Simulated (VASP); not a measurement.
Here is a VASP 6.6.1 calculation.

INCAR

```
ALGO = Normal ; EDIFF = 1E-6
ENCUT = 600 ; GGA = PS
GGA_COMPAT = F ; ISIF = 2
ISMEAR = 0 ; LASPH = T
LCHARG = F ; LREAL = F
LWAVE = F ; NBANDS = 25
NELM = 120 ; PREC = Accurate
SIGMA = 0.1
```

The input KPOINTS:

```
k-points
0
Gamma
  18 18 18
```

File POSCAR:

```
SiNi3
1.0
    3.4613050234      0.0000000000      0.0000000000
    0.0000000000      3.4613050234      0.0000000000
    0.0000000000      0.0000000000      3.4613050234
Si Ni
1 3
Direct
    0.0000000000      0.0000000000      0.0000000000
    0.0000000000      0.5000000000      0.5000000000
    0.5000000000      0.5000000000      0.0000000000
    0.5000000000      0.0000000000      0.5000000000
```

Potentials or basis: VASP PAW PBE potentials, release 64 (Si, Ni).

Run with:

```sh
$ cat potpaw_PBE.64/Si/POTCAR potpaw_PBE.64/Ni/POTCAR > POTCAR
$ mpirun -np 1 vasp_std > vasp.out
```

(1) Estimate the band gap on the k mesh.

(2) Estimate the pressure.

## Answers

(1) zero (bands 17 and 18 overlap by 0.25 eV).

(2) 0.0 GPa.

Caveat: the PAW data sets were made with another functional, which shifts forces and pressure a little.

Timing: the PBEsol single point behind this (4 atoms in its input) took 2.8 min (wall time) on one MPI rank of Intel Xeon (Emerald Rapids). The host was shared, so the time is rough.
